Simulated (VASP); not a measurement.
**C: single point with PBE**

C:

```
C
1.0
     1.77556   -0.01776   -0.01776
    -0.01776    1.77556   -0.01776
    -0.01776   -0.01776    1.77556
C
1
Cartesian
  0.0000 0.0000 0.0000
```

This cell differs from its parent crystal: equal xy, yz and zx shear strains of -2 %.

* Program: VASP 6.6.1
* Task: single point
* Functional: PBE
* Potentials or basis: VASP PAW PBE potentials, release 64 (C)
* Cutoff: 520 eV
* k mesh: 15 × 15 × 15
* Occupations: fermi-dirac, width 0.03 eV
* Spin: no spin polarisation
* Dipole correction: no
* Further INCAR settings: ALGO = Normal; EDIFF = 1e-06; NBANDS = 8

* Pressure: 0.2 GPa
* Band gap on the k mesh: zero (band 2 reaches 19.89 eV, above the bottom of band 3 at 8.56 eV)

Stress tensor (GPa, compression positive):
```
0.20 5.55 5.55
5.55 0.20 5.55
5.55 5.55 0.20
```

Levels at points of the mesh, in eV from the Fermi level:
```tsv
k point	band 1	band 2	band 3	band 4	band 5	band 6	band 7
(0.00, 0.00, 0.00)	-21.92	9.23	9.57	9.57	25.64	25.64	31.18
```

Wall time 6.6 s on 1 thread of Intel Xeon 8259CL (shared host), peak memory 0.11 GiB.

Caveat: the cell differs from its parent crystal (equal xy, yz and zx shear strains of -2 %).
